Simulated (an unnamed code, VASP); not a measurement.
## Be16CO: VASP beside the unnamed code

Contents of INCAR:

```
SYSTEM = Be16CO
PREC     = Accurate       ! precision mode
ENCUT    = 1000           ! plane-wave cutoff, eV
EDIFF    = 1E-6           ! SCF threshold, eV
ISMEAR   = 0              ! smearing method
SIGMA    = 0.1            ! smearing width, eV
LREAL    = Auto         
LASPH    = .TRUE.         ! aspherical terms in the spheres
NELM     = 120            ! most SCF steps
ALGO     = Normal         ! electronic algorithm
ISIF     = 2              ! what is computed and relaxed
LWAVE    = .FALSE.        ! write WAVECAR
LCHARG   = .TRUE.         ! write CHGCAR
LDIPOL   = .TRUE.       
IDIPOL   = 3            
DIPOL    = 0.5 0.5 0.308
GGA      = PE             ! functional
LELF     = .TRUE.         ! ELF
LVHAR    = .TRUE.       
LVACPOTAV= .TRUE.       
NBANDS   = 36             ! bands
GGA_COMPAT= .FALSE.      
NELMDL   = -8
```

File KPOINTS:

```
regular mesh
0
G
  6 6 1
  0 0 0
```

POSCAR

```
Be16CO
1.0
    4.5254381410      0.0000000000      0.0000000000
   -2.2627190705      3.9191443934      0.0000000000
    0.0000000000      0.0000000000     23.4761687145
Be C O
16 1 1
Direct
    0.3333333333      0.1666666667      0.1703855535
    0.3333333333      0.6666666667      0.1703855535
    0.8333333333      0.1666666667      0.1703855535
    0.8333333333      0.6666666667      0.1703855535
    0.1666666667      0.3333333333      0.2463521558
    0.1666666667      0.8333333333      0.2463521558
    0.6666666667      0.3333333333      0.2463521558
    0.6666666667      0.8333333333      0.2463521558
    0.3333333333      0.1666666667      0.3241941575
    0.3333333333      0.6666666667      0.3241941575
    0.8333333333      0.1666666667      0.3241941575
    0.8333333333      0.6666666667      0.3241941575
    0.1666666667      0.3333333333      0.4036505628
    0.1666666667      0.8333333333      0.4036505628
    0.6666666667      0.3333333333      0.4036505628
    0.6666666667      0.8333333333      0.4036505628
    0.1666666667      0.3333333333      0.4828798452
    0.3146581520      0.1853418480      0.4828798452
```

Input for the unnamed code:

```yaml
crystal:
  lattice:
    - [4.525438141, 0.0, 0.0]
    - [-2.2627190705, 3.9191443934, 0.0]
    - [0.0, 0.0, 23.4761687145]
  atoms:
    - { symbol: Be, position: [0.3333333333, 0.1666666667, 0.1703855535] }
    - { symbol: Be, position: [0.3333333333, 0.6666666667, 0.1703855535] }
    - { symbol: Be, position: [0.8333333333, 0.1666666667, 0.1703855535] }
    - { symbol: Be, position: [0.8333333333, 0.6666666667, 0.1703855535] }
    - { symbol: Be, position: [0.1666666667, 0.3333333333, 0.2463521558] }
    - { symbol: Be, position: [0.1666666667, 0.8333333333, 0.2463521558] }
    - { symbol: Be, position: [0.6666666667, 0.3333333333, 0.2463521558] }
    - { symbol: Be, position: [0.6666666667, 0.8333333333, 0.2463521558] }
    - { symbol: Be, position: [0.3333333333, 0.1666666667, 0.3241941575] }
    - { symbol: Be, position: [0.3333333333, 0.6666666667, 0.3241941575] }
    - { symbol: Be, position: [0.8333333333, 0.1666666667, 0.3241941575] }
    - { symbol: Be, position: [0.8333333333, 0.6666666667, 0.3241941575] }
    - { symbol: Be, position: [0.1666666667, 0.3333333333, 0.4036505628] }
    - { symbol: Be, position: [0.1666666667, 0.8333333333, 0.4036505628] }
    - { symbol: Be, position: [0.6666666667, 0.3333333333, 0.4036505628] }
    - { symbol: Be, position: [0.6666666667, 0.8333333333, 0.4036505628] }
    - { symbol: C, position: [0.1666666667, 0.3333333333, 0.4828798452] }
    - { symbol: O, position: [0.314658152, 0.185341848, 0.4828798452] }
basis:
  ecutwfc: 420
kpoints:
  mp_grid: { grid: [6, 6, 1] }
hamiltonian:
  xc: pbe
scf:
  occupations: { method: gaussian, width: 0.1 }
output:
  forces: true
  eigenvalues: true
efield:
  axis: 3
  dipole_correction: true
  ramp_width: 0.04
```

Alike in both runs: task single point; functional PBE; k mesh 6 × 6 × 1; occupations gaussian, width 0.1 eV; no spin polarisation.

|  | VASP | unnamed code |
| --- | --- | --- |
| version | VASP 6.6.1 | unnamed code |
| potentials or method | VASP PAW PBE potentials, release 64 (Be, C_h, O_h) | scalar-relativistic, plane waves, PAW |
| plane-wave cutoff (eV) | 1000 | 420 |
| valence electrons in the cell | 42 | 42 |

The unnamed code gave:

* gap on the k mesh at the Fermi level (eV): none
* rms of the force components (eV/Å): 0.560
* work function, face that differs most (eV): 4.64

Q: Estimate VASP's values.

A: gap on the k mesh at the Fermi level (eV): none; rms of the force components (eV/Å): 0.565; work function, face that differs most (eV): 4.64.

Atom by atom the forces differ by 0.009 eV/Å (rms over components). A gap of «none» marks a metal or a gap that the smearing closes.

How long it took:

|  | VASP | unnamed code |
| --- | --- | --- |
| wall time | not given | 3.7 s |
| run on | 1 core | 4 threads |
| processor | Intel Xeon Platinum 8559C (Emerald Rapids) | AMD EPYC 7R13 (Zen 3) |
| launch command | `mpirun -np 1 vasp_std > vasp.out` | `dft run input.yaml --threads 4 --pin off --max-ram 12288MiB --backend cpu --events-out ev --progress --plain --runs-dir out` |

Each run was timed once on a shared host, so it is rough. A run may also have computed things that aren't shown. The unnamed code was a development build.
